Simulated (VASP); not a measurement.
## MgO (rocksalt type): relaxation of cell and atoms with PBEsol

The system is MgO (rocksalt type).

```
Mg O
1.0
     0.00000    2.15443    2.15443
     2.15443    0.00000    2.15443
     2.15443    2.15443    0.00000
Mg O
1 1
Direct
  0.00000 0.00000 0.00000
  0.50000 0.50000 0.50000
```

```yaml
Program: VASP 6.6.1
Task: relaxation of cell and atoms
Functional: PBEsol
Potentials_or_basis: VASP PAW PBE potentials, release 64 (Mg_sv, O)
Cutoff: 840 eV
k_mesh: 15 × 15 × 15
Occupations: fermi-dirac, width 0.05 eV
Spin: no spin polarisation
Dipole_correction: no
Further_INCAR_settings: ALGO = Normal; EDIFF = 1e-07; IBRION = 2; EDIFFG = -0.005; NSW = 60; ISIF = 3
```

| Quantity | Value |
| --- | --- |
| Relaxed volume | 9.38 Å³/atom |
| Relaxed cell | a = 2.982 Å, b = 2.982 Å, c = 2.982 Å, α = 60.00°, β = 60.00°, γ = 60.00° |
| Space group after relaxing (to 0.1 Å) | Fm-3m (No. 225) |
| Energy gained by relaxing | 18.5 meV/atom |
| Ionic steps | 3 |
| Pressure after relaxing | 0.0 GPa |
| Band gap on the k mesh | 4.60 eV |

The path:
| step | energy change (eV) | largest force (eV/Å) | pressure (GPa) | volume (Å³) |
| --- | --- | --- | --- | --- |
| 1 | 0.0000 | 0.0000 | -9.03 | 20.00 |
| 2 | -0.0338 | 0.0000 | 3.08 | 18.41 |
| 3 | -0.0370 | 0.0000 | 0.01 | 18.75 |

Final structure:
```yaml
crystal:
  lattice:
    - [0.00000, 2.10873, 2.10873]
    - [2.10873, 0.00000, 2.10873]
    - [2.10873, 2.10873, 0.00000]
  atoms:
    - { symbol: Mg, position: [0.00000, 0.00000, 0.00000] }
    - { symbol: O, position: [0.50000, 0.50000, 0.50000] }
```

Levels at points of the mesh, in eV from the valence-band top:
| k point | band 4 | band 5 | band 6 | band 7 | band 8 | band 9 | band 10 | band 11 | band 12 |
| --- | --- | --- | --- | --- | --- | --- | --- | --- | --- |
| (0.00, 0.00, 0.00) | -38.78 | -17.17 | 0.00 | 0.00 | 0.00 | 4.60 | 15.61 | 15.61 | 15.61 |

It took 74 s on 1 thread of Intel(R) Xeon(R) 6975P-C (Granite Rapids) (shared host), peak memory 0.2 GiB.

Caveat: the PAW data sets were made with another functional, which shifts forces and pressure a little; an odd mesh through Γ misses points on the zone boundary, where band edges can lie.
